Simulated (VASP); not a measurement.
SnO, 4 atoms in the cell. Symmetry: Pmmn, No. 59, orthorhombic system. Conventional cell: a = 3.868 Å, b = 3.868 Å, c = 5.067 Å, α = 90.00°, β = 90.00°, γ = 90.00°. Within 3.0 Å of Sn (site symmetry mm2) lie 4 O at 2.24 to 2.27 Å. Within 3.0 Å of O (site symmetry mm2) lie 4 Sn at 2.24 to 2.27 Å and 4 O at 2.74 Å.  This cell differs from its parent crystal: atoms displaced along a vibrational mode.

| Item | Value |
| --- | --- |
| Program | VASP 6.6.1 |
| Task | single point |
| Functional | PBE |
| Potentials or basis | VASP PAW PBE potentials, release 64 (Sn_d, O) |
| Cutoff | 520 eV |
| k mesh | 10 × 10 × 8 |
| Occupations | gaussian, width 0.05 eV |
| Spin | no spin polarisation |
| Dipole correction | no |
| Further INCAR settings | ALGO = Normal; EDIFF = 1e-06; NBANDS = 28 |

Potentials or basis: VASP PAW PBE potentials, release 64 (Sn_d, O).

Command:

```bash
$ cat potpaw_PBE.64/Sn_d/POTCAR potpaw_PBE.64/O/POTCAR > POTCAR
$ mpirun -np 1 vasp_std > vasp.out
```

Hardware: 1 thread of Intel(R) Xeon(R) Platinum 8559C (Emerald Rapids), on a shared host.

Problem. Estimate the wall time of this run.

Solution. It took 3.5 min on 1 thread of Intel(R) Xeon(R) Platinum 8559C (Emerald Rapids), with other jobs on the host, peak memory 0.41 GiB. Counts: scf iterations 14, k points 180.
